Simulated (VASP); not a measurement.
# BaO in VASP: further runs

Runs on BaO. Level: PBEsol. Tasks: single point.

Program: VASP 6.6.1. These are calculated values, not measurements. Logs are shortened: lines on timing, memory, paths and dates and some standing lists are left out, and cuts for length are marked.

## 1. The cell of the first run

The structure is cubic, space group Fm-3m (No. 225). The conventional cell has a = 5.500 Å, b = 5.500 Å, c = 5.500 Å, α = 90.00°, β = 90.00°, γ = 90.00°. Within 3.6 Å of Ba (site symmetry m-3m) lie 6 O at 2.75 Å. Within 3.6 Å of O (site symmetry m-3m) lie 6 Ba at 2.75 Å.

## 2. Single point, PBEsol

INCAR

```
SYSTEM = BaO
PREC     = Accurate       ! precision mode
ENCUT    = 600            ! plane-wave cutoff, eV
EDIFF    = 1E-6           ! SCF threshold, eV
ISMEAR   = 0              ! smearing method
SIGMA    = 0.02           ! smearing width, eV
LREAL    = .FALSE.        ! projectors in reciprocal space
LASPH    = .TRUE.         ! aspherical terms in the spheres
NELM     = 120            ! most SCF steps
ALGO     = Normal         ! electronic algorithm
ISIF     = 2              ! what is computed and relaxed
LWAVE    = .FALSE.        ! write WAVECAR
LCHARG   = .TRUE.         ! write CHGCAR
GGA      = PS             ! functional
LELF     = .TRUE.         ! ELF
LVHAR    = .TRUE.       
NBANDS   = 15             ! bands
GGA_COMPAT= .FALSE.
```

KPOINTS

```
regular mesh
0
G
  10 10 10
  0 0 0
```

POSCAR

```
BaO
1.0
    0.0000000000      2.7500000000      2.7500000000
    2.7500000000      0.0000000000      2.7500000000
    2.7500000000      2.7500000000      0.0000000000
Ba O
1 1
Direct
    0.0000000000      0.0000000000      0.0000000000
    0.5000000000      0.5000000000      0.5000000000
```

Potentials or basis: VASP PAW PBE potentials, release 64 (Ba_sv, O).

Launch:

```console
$ cat potpaw_PBE.64/Ba_sv/POTCAR potpaw_PBE.64/O/POTCAR > POTCAR
$ mpirun -np 1 vasp_std > vasp.out
```

OUTCAR:

```text
SYSTEM = BaO
   PREC = Accurate
   ENCUT = 600
   EDIFF = 1E-6
   ISMEAR = 0
   LREAL = .FALSE.
   LASPH = .TRUE.
   NELM = 120
   ISIF = 2
   GGA = PS

 ion  position               nearest neighbor table
   1  0.000  0.000  0.000-   2 2.75   2 2.75   2 2.75   2 2.75   2 2.75   2 2.75
   2  0.500  0.500  0.500-   1 2.75   1 2.75   1 2.75   1 2.75   1 2.75   1 2.75

  LATTYP: Found a face centered cubic cell.
 ALAT       =     5.5000000000

  Lattice vectors:

 A1 = (   0.0000000000,   2.7500000000,   2.7500000000)
 A2 = (   2.7500000000,   0.0000000000,   2.7500000000)
 A3 = (   2.7500000000,   2.7500000000,   0.0000000000)

Analysis of symmetry for initial positions (statically):
=====================================================================
 Subroutine PRICEL returns:
 Original cell was already a primitive cell.

 Routine SETGRP: Setting up the symmetry group for a
 face centered cubic supercell.

 Subroutine GETGRP returns: Found 48 space group operations
 (whereof 48 operations were pure point group operations)
 out of a pool of 48 trial point group operations.

The static configuration has the point symmetry O_h .

Analysis of symmetry for dynamics (positions and initial velocities):
=====================================================================
 Subroutine PRICEL returns:
 Original cell was already a primitive cell.

 Routine SETGRP: Setting up the symmetry group for a
 face centered cubic supercell.

 Subroutine GETGRP returns: Found 48 space group operations
 (whereof 48 operations were pure point group operations)
 out of a pool of 48 trial point group operations.

The dynamic configuration has the point symmetry O_h .

 Subroutine INISYM returns: Found 48 space group operations
 (whereof 48 operations are pure point group operations),
 and found     1 'primitive' translations

----------------------------------------------------------------------------------------

                                     Primitive cell

  volume of cell :      41.5938

  direct lattice vectors                    reciprocal lattice vectors
     0.000000000  2.750000000  2.750000000    -0.181818182  0.181818182  0.181818182
     2.750000000  0.000000000  2.750000000     0.181818182 -0.181818182  0.181818182
     2.750000000  2.750000000  0.000000000     0.181818182  0.181818182 -0.181818182

  length of vectors
     3.889087297  3.889087297  3.889087297     0.314918329  0.314918329  0.314918329

  position of ions in fractional coordinates (direct lattice)
     0.000000000  0.000000000  0.000000000
     0.500000000  0.500000000  0.500000000

  ion indices of the primitive-cell ions
   primitive index   ion index
                 1           1
                 2           2

----------------------------------------------------------------------------------------

 KPOINTS: regular mesh

Automatic generation of k-mesh.
 Grid dimensions read from file:
 generate k-points for:   10   10   10

 Generating k-lattice:

  Cartesian coordinates                     Fractional coordinates (reciprocal lattice)
    -0.018181818  0.018181818  0.018181818     0.100000000  0.000000000  0.000000000
     0.018181818 -0.018181818  0.018181818     0.000000000  0.100000000  0.000000000
     0.018181818  0.018181818 -0.018181818     0.000000000  0.000000000  0.100000000

  Length of vectors
     0.031491833  0.031491833  0.031491833

  Shift w.r.t. Gamma in fractional coordinates (k-lattice)
     0.000000000  0.000000000  0.000000000

 Subroutine IBZKPT returns following result:
 ===========================================

 Found     47 irreducible k-points:

 Following reciprocal coordinates:
            Coordinates               Weight
  0.000000  0.000000  0.000000      1.000000
  0.100000  0.000000  0.000000      8.000000
  0.200000  0.000000  0.000000      8.000000
  0.300000  0.000000  0.000000      8.000000
  0.400000  0.000000  0.000000      8.000000
  0.500000  0.000000  0.000000      4.000000
[... 16 lines left out ...]
  0.300000  0.300000  0.000000      6.000000
  0.400000  0.300000  0.000000     24.000000
 [... further k-points ...]
   k-points           NKPTS =     47   k-points in BZ     NKDIM =     47   number of bands    NBANDS=     15
   number of dos      NEDOS =    301   number of ions     NIONS =      2
   total plane-waves  NPLWV =  32768
   dimension x,y,z NGX =    32 NGY =   32 NGZ =   32
   dimension x,y,z NGXF=    64 NGYF=   64 NGZF=   64
   ions per type =               1   1
   NGX,Y,Z   is equivalent  to a cutoff of  13.68, 13.68, 13.68 a.u.
   NGXF,Y,Z  is equivalent  to a cutoff of  27.36, 27.36, 27.36 a.u.
 SYSTEM =  BaO
   PREC   = accura    normal or accurate (medium, high low for compatibility)
   ISTART =      0    job   : 0-new  1-cont  2-samecut
   ICHARG =      2    charge: 1-file 2-atom 10-const
   ISPIN  =      1    spin polarized calculation?
   LNONCOLLINEAR =      F non collinear calculations
   LSORBIT =      F    spin-orbit coupling
   LASPH  =      T    aspherical Exc in radial PAW
   ENCUT  =  600.0 eV  44.10 Ry    6.64 a.u.   7.77  7.77  7.77*2*pi/ulx,y,z
   NELM   =    120;   NELMIN=  2; NELMDL= -5     # of ELM steps
   EDIFF  = 0.1E-05   stopping-criterion for ELM
   LREAL  =      F    real-space projection
   EDIFFG = 0.1E-04   stopping-criterion for IOM
   NSW    =      0    number of steps for IOM
   IBRION =     -1    ionic relax: 0-MD 1-quasi-New 2-CG
   NFREE  =      0    steps in history (QN), initial steepest desc. (CG)
   ISIF   =      2    stress and relaxation
   ISYM   =      2    0-nonsym 1-usesym 2-fastsym
   POTIM  = 0.5000    time-step for ionic-motion
   TEBEG  =    0.0;   TEEND  =   0.0 temperature during run
   PSTRESS=    0.0 pullay stress
   NELECT =      16.0000    total number of electrons
   NUPDOWN=      -1.0000    fix difference up-down
   EMIN   =  10.00;   EMAX   =-10.00  energy-range for DOS
   EFERMI =   0.00;   METHOD = LEGACY
   ISMEAR =     0;   SIGMA  =   0.02  broadening in eV -4-tet -1-fermi 0-gaus
   EFERMI_NEDOS =   21; number of points for ismear=-14 and -15
   IALGO  =     38    algorithm
   IMIX   =      4    mixing-type and parameters
     AMIX     =   0.40;   BMIX     =  1.00
     AMIX_MAG =   1.60;   BMIX_MAG =  1.00
  volume/ion in A,a.u.               =      20.80       140.34
  Fermi-wavevector in a.u.,A,eV,Ry     =   1.190617  2.249940 19.287200  1.417569
  Thomas-Fermi vector in A             =   2.326698
   LORBIT       =      0    0 simple, 1 ext, 2 COOP (PROOUT), +10 PAW based schemes
   GGA     = PS    functional components
   LHFCALC =     F    Hartree Fock is set to
   AEXX    =    0.0000 exact exchange contribution
   IVDW    =     0    specifies the selected vdW correction
   LEPSILON=     F    determine dielectric tensor
   LRPA    =     F    only Hartree local field effects (RPA)
 non-spin polarized calculation
 Gauss-broadening in eV      SIGMA  =   0.02
  energy-cutoff  :      600.00
  volume of cell :       41.59
 maximum number of plane-waves:      1411
   NGX = 15   NGY = 15   NGZ = 15

 number of electron      15.9999997 magnetization

 Free energy of the ion-electron system (eV)
  ---------------------------------------------------
  ext. energy  EPLUGINS =         0.00000000
  ---------------------------------------------------
  free energy    TOTEN  =       -12.39741032 eV

  energy without entropy =      -12.39741032  energy(sigma->0) =      -12.39741032

 E-fermi :   2.0105     XC(G=0):  -9.9534

 val. band max:        1.8575587860   @ k =   0.5000   0.5000   0.0000
 cond. band min:       3.6482989269   @ k =   0.5000   0.5000   0.0000
 fundamental gap:      1.7907401409
 Fermi energy:         2.0104737025

 k-point     1 :       0.0000    0.0000    0.0000
  band No.  band energies     occupation
      1     -23.9908      2.00000
      2     -13.1375      2.00000
      3      -8.4367      2.00000
      4      -8.4367      2.00000
      5      -8.4367      2.00000
      6       1.4462      2.00000
      7       1.4462      2.00000
      8       1.4462      2.00000
      9       5.3099      0.00000
     10       6.4738      0.00000
     11       6.4738      0.00000
     12       6.4738      0.00000
     13       8.8159      0.00000
     14       8.8159      0.00000
     15      11.6224      0.00000

 k-point     2 :       0.1000    0.0000    0.0000
  band No.  band energies     occupation
      1     -23.9646      2.00000
      2     -13.2136      2.00000
      3      -8.4617      2.00000
      4      -8.4494      2.00000
      5      -8.4494      2.00000
      6       1.2060      2.00000
      7       1.3062      2.00000
      8       1.3062      2.00000
      9       5.7534      0.00000
     10       6.3665      0.00000
     11       6.6675      0.00000
     12       6.6675      0.00000
     13       9.0888      0.00000
     14       9.0888      0.00000
     15      12.2838      0.00000

 k-point     3 :       0.2000    0.0000    0.0000
  band No.  band energies     occupation
      1     -23.8949      2.00000
      2     -13.4132      2.00000
      3      -8.5236      2.00000
      4      -8.4821      2.00000
      5      -8.4821      2.00000
      6       0.6976      2.00000
      7       0.9724      2.00000
      8       0.9724      2.00000
      9       6.1938      0.00000
     10       6.9292      0.00000
     11       7.2149      0.00000
     12       7.2149      0.00000
     13       9.8047      0.00000
     14       9.8047      0.00000
     15      13.8892      0.00000

 k-point     4 :       0.3000    0.0000    0.0000
  band No.  band energies     occupation
      1     -23.8060      2.00000
      2     -13.6607      2.00000
      3      -8.5937      2.00000
      4      -8.5213      2.00000
      5      -8.5213      2.00000
      6       0.1923      2.00000
      7       0.6099      2.00000
      8       0.6099      2.00000
      9       6.3267      0.00000
     10       7.9955      0.00000
     11       7.9955      0.00000
     12       8.2933      0.00000
     13      10.7679      0.00000
     14      10.7679      0.00000
     15      15.4777      0.00000
[... 307 lines left out ...]
 k-point    22 :      -0.2000    0.2000    0.0000
  band No.  band energies     occupation
      1     -23.7775      2.00000
      2     -13.6406      2.00000
      3      -8.9527      2.00000
      4      -8.5550      2.00000
      5      -8.4860      2.00000
      6       0.1424      2.00000
      7       0.4287      2.00000
      8       1.3761      2.00000
      9       6.1564      0.00000
     10       7.5360      0.00000
     11       7.8000      0.00000
     12       8.8176      0.00000
     13      11.1149      0.00000
     14      11.3702      0.00000
     15      16.0456      0.00000

 k-point    23 :       0.3000    0.3000    0.0000
  band No.  band energies     occupation
      1     -23.7525      2.00000
      2     -13.4749      2.00000
      3      -9.0433      2.00000
      4      -8.8629      2.00000
      5      -8.8629      2.00000
      6       0.6345      2.00000
      7       1.5066      2.00000
      8       1.5066      2.00000
      9       4.3232      0.00000
     10       7.4191      0.00000
     11       9.5884      0.00000
     12       9.5884      0.00000
     13       9.9722      0.00000
     14      10.9040      0.00000
     15      17.1206      0.00000

 k-point    24 :       0.4000    0.3000    0.0000
  band No.  band energies     occupation
      1     -23.6970      2.00000
      2     -13.4985      2.00000
      3      -9.3671      2.00000
      4      -8.9301      2.00000
      5      -8.9229      2.00000
      6       0.9718      2.00000
      7       1.3747      2.00000
      8       1.4333      2.00000
      9       4.2901      0.00000
     10       7.9335      0.00000
     11       9.7813      0.00000
     12      10.0792      0.00000
     13      10.7745      0.00000
     14      11.5644      0.00000
     15      16.3651      0.00000

 [... further k-points ...]

------------------------ aborting loop because EDIFF is reached ----------------------------------------

  FORCE on cell =-STRESS in cart. coord.  units (eV):
  Direction    XX          YY          ZZ          XY          YZ          ZX
  --------------------------------------------------------------------------------------
  -------------------------------------------------------------------------------------
  Total        0.3556501      0.3556501      0.3556501     -0.0000000      0.0000000      0.0000000
  in kB       13.6995231     13.6995231     13.6995231     -0.0000000      0.0000000      0.0000000
  external PRESSURE =      13.6995231 kB  Pullay stress =       0.0000000 kB

 VOLUME and BASIS-vectors are now :
 -----------------------------------------------------------------------------
  energy-cutoff  :      600.00
  volume of cell :       41.59
      direct lattice vectors                 reciprocal lattice vectors
     0.000000000  2.750000000  2.750000000    -0.181818182  0.181818182  0.181818182
     2.750000000  0.000000000  2.750000000     0.181818182 -0.181818182  0.181818182
     2.750000000  2.750000000  0.000000000     0.181818182  0.181818182 -0.181818182

 POSITION                                       TOTAL-FORCE (eV/Angst)
 -----------------------------------------------------------------------------------
      0.00000      0.00000      0.00000        -0.000000     -0.000000     -0.000000
      2.75000      2.75000      2.75000         0.000000      0.000000      0.000000
 -----------------------------------------------------------------------------------
    total drift:                                0.000000     -0.000000      0.000000

  FREE ENERGIE OF THE ION-ELECTRON SYSTEM (eV)
  ---------------------------------------------------
  free  energy   TOTEN  =       -12.3974103169 eV

  energy  without entropy=      -12.3974103169  energy(sigma->0) =      -12.39741032
```

Wall time 45 s (1 thread of Intel Xeon 8259CL, shared host); peak memory 0.2 GiB.

What came out:

```yaml
Free_energy: -12.3974 eV
Pressure: 1.4 GPa
Band_gap_on_the_k_mesh: 1.79 eV
```

Caveat: the PAW data sets were made with another functional, which shifts forces and pressure a little; spin-orbit coupling is left out, which moves the levels of the heavy elements.

## 3. Single point, PBEsol

INCAR

```
SYSTEM = BaO
PREC     = Accurate       ! precision mode
ENCUT    = 600            ! plane-wave cutoff, eV
EDIFF    = 1E-6           ! SCF threshold, eV
ISMEAR   = 0              ! smearing method
SIGMA    = 0.02           ! smearing width, eV
LREAL    = .False.        ! projectors in reciprocal space
LASPH    = .True.         ! aspherical terms in the spheres
NELM     = 120            ! most SCF steps
ALGO     = Normal         ! electronic algorithm
ISIF     = 2              ! what is computed and relaxed
LWAVE    = .False.        ! write WAVECAR
LCHARG   = .True.         ! write CHGCAR
GGA      = PS             ! functional
LELF     = .True.         ! ELF
LVHAR    = .True.       
NBANDS   = 15             ! bands
GGA_COMPAT= .False.
```

KPOINTS

```
regular mesh
0
Gamma
  10 10 10
  0 0 0
```

POSCAR: that of step 2 with these lines changed.

```diff
@@ -9,2 +9,2 @@
     0.0000000000      0.0000000000      0.0000000000
-    0.5000000000      0.5000000000      0.5000000000
+    0.5018181818      0.5018181818      0.4981818182
```

Potentials or basis: VASP PAW PBE potentials, release 64 (Ba_sv, O).

Launch:

```console
$ cat potpaw_PBE.64/Ba_sv/POTCAR potpaw_PBE.64/O/POTCAR > POTCAR
$ mpirun -np 1 vasp_std > vasp.out
```

It took 83 s on 1 thread of Intel Xeon 8259CL, shared host; peak memory 0.23 GiB.

It converged, with:

| Property | Result |
| --- | --- |
| Free energy | -12.3974 eV |
| Pressure | 1.4 GPa |
| Largest force | 0.006 eV/Å |
| Band gap on the k mesh | 1.79 eV |

Forces in eV/Å, atoms in the order of the input:
```
Ba   0.000  0.000  0.006
O    0.000  0.000 -0.006
```

Levels at points of the mesh, in eV from the valence-band top:
| k point | band 5 | band 6 | band 7 | band 8 | band 9 | band 10 | band 11 | band 12 |
| --- | --- | --- | --- | --- | --- | --- | --- | --- |
| (0.00, 0.00, 0.00) | -10.29 | -0.41 | -0.41 | -0.41 | 3.45 | 4.62 | 4.62 | 4.62 |
| (0.50, 0.00, 0.00) | -10.42 | -2.15 | -1.61 | -1.61 | 4.88 | 7.20 | 7.20 | 8.12 |
| (0.50, 0.50, 0.00) | -10.93 | -0.20 | -0.20 | 0.00 | 1.79 | 6.01 | 8.99 | 9.34 |
| (0.00, 0.50, 0.50) | -10.93 | -0.20 | -0.20 | 0.00 | 1.79 | 6.01 | 8.99 | 9.34 |

Caveat: the PAW data sets were made with another functional, which shifts forces and pressure a little; spin-orbit coupling is left out, which moves the levels of the heavy elements. A k mesh can miss the band edges.

## 4. Single point, PBEsol

INCAR

```
  ALGO = Normal
  EDIFF = 1E-6
  ENCUT = 600
  GGA = PS
  GGA_COMPAT = F
  ISIF = 2
  ISMEAR = 0
  LASPH = T
  LCHARG = T
  LELF = T
  LREAL = F
  LVHAR = T
  LWAVE = F
  NBANDS = 15
  NELM = 120
  PREC = Accurate
  SIGMA = 0.02
```

KPOINTS

```
k-points
0
Gamma
  10 10 10
```

POSCAR: that of step 3 with these lines changed.

```diff
@@ -9,2 +9,2 @@
     0.0000000000      0.0000000000      0.0000000000
-    0.5018181818      0.5018181818      0.4981818182
+    0.4981818182      0.4981818182      0.5018181818
```

Launch:

```console
$ cat potpaw_PBE.64/Ba_sv/POTCAR potpaw_PBE.64/O/POTCAR > POTCAR
$ mpirun -np 1 vasp_std > vasp.out
```

Wall time 88 s (1 thread of Intel Xeon 8259CL, shared host); peak memory 0.23 GiB.

The run converged. Its results:

```yaml
Free_energy: -12.3974 eV
Pressure: 1.4 GPa
Largest_force: 0.006 eV/Å
Band_gap_on_the_k_mesh: 1.79 eV
```

Forces in eV/Å, atoms in the order of the input:
```
Ba   0.000  0.000 -0.006
O    0.000  0.000  0.006
```

Levels at points of the mesh, in eV from the valence-band top:
```csv
k point,band 6,band 7,band 8,band 9,band 10,band 11
"(0.00, 0.00, 0.00)",-0.41,-0.41,-0.41,3.45,4.62,4.62
"(0.50, 0.00, 0.00)",-2.15,-1.61,-1.61,4.88,7.20,7.20
"(0.50, 0.50, 0.00)",-0.20,-0.20,0.00,1.79,6.01,8.99
"(0.00, 0.50, 0.50)",-0.20,-0.20,0.00,1.79,6.01,8.99
```

Caveat: the PAW data sets were made with another functional, which shifts forces and pressure a little; spin-orbit coupling is left out, which moves the levels of the heavy elements. A hybrid or GW would open this gap; PBEsol tends to underestimate it.
